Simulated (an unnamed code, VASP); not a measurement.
# Sb: VASP beside the unnamed code

INCAR

```
PREC     = Accurate       # precision mode
ENCUT    = 520            # plane-wave cutoff, eV
EDIFF    = 1E-6           # SCF threshold, eV
ISMEAR   = -1             # smearing method
SIGMA    = 0.1            # smearing width, eV
LREAL    = F              # projectors in reciprocal space
LASPH    = T              # aspherical terms in the spheres
NELM     = 80             # most SCF steps
ALGO     = Normal         # electronic algorithm
ISIF     = 2              # what is computed and relaxed
LWAVE    = F              # write WAVECAR
LCHARG   = F              # write CHGCAR
NBANDS   = 12             # bands
```

Contents of KPOINTS:

```
Automatic mesh
0
Gamma
  9 9 9
```

The input POSCAR:

```
Sb
1.0
    0.0000000000      3.5001700089      3.5001700089
    3.5001700089      0.0000000000      3.5001700089
    3.5001700089      3.5001700089      0.0000000000
Sb
2
Direct
    0.1250000000      0.1250000000      0.1250000000
    0.8750000000      0.8750000000      0.8750000000
```

Input for the unnamed code:

```yaml
crystal:
  lattice:
    - [0.0, 3.5001700089, 3.5001700089]
    - [3.5001700089, 0.0, 3.5001700089]
    - [3.5001700089, 3.5001700089, 0.0]
  atoms:
    - { symbol: Sb, position: [0.125, 0.125, 0.125] }
    - { symbol: Sb, position: [0.875, 0.875, 0.875] }
hamiltonian:
  xc: lda
  pseudopotentials:
    kind: paw
    paw:
      Sb: "pseudopotentials/Sb.paw"
basis:
  ecutwfc: 420
  fft_grid_basis: typed
kpoints:
  mp_grid: { grid: [9, 9, 9], shift: [0, 0, 0] }
magnetization:
  spin_polarized: false
scf:
  occupations: { method: fermi_dirac, width: 0.1 }
  lower_state_search: "off"
output:
  stress: true
  write_density: true
  write_potential: true
  elf: true
  volumetric_format: npy
```

Alike in both runs: task single point; functional LDA; k mesh 9 × 9 × 9; occupations fermi-dirac, width 0.1 eV; no spin polarisation.

```csv
,VASP,unnamed code
version,VASP 6.6.1,unnamed code
potentials or method,"VASP PAW LDA potentials, release 64 (Sb), cutoff 520 eV","plane waves (420 eV) with PAW, scalar-relativistic"
valence electrons in the cell,10,30
```

The unnamed code gave:

| Quantity | Value |
| --- | --- |
| pressure (GPa) | -2.5 |

Q: What did VASP give for the same quantities?

A: Pressure (GPa): -2.4.

LDA's correlation is that of Perdew and Zunger in VASP and of Perdew and Wang (1992) in the unnamed code. VASP's potentials hold 10 valence electrons a cell and the unnamed code's 30, so a difference there can come from the potentials and not from the codes.

Neither program's run includes spin-orbit coupling.

Cost of the runs:

- unnamed code: 1.8 s of wall time on 2 threads of an Arm Neoverse V2, started by `dft run input.yaml --threads 2 --pin off --max-ram 5120MiB --backend cpu --events-out ev --progress --plain --runs-dir out`.

Each run was timed once on a host shared with other jobs, which can slow it. A run may also have computed things that aren't shown. The unnamed code was a development build.
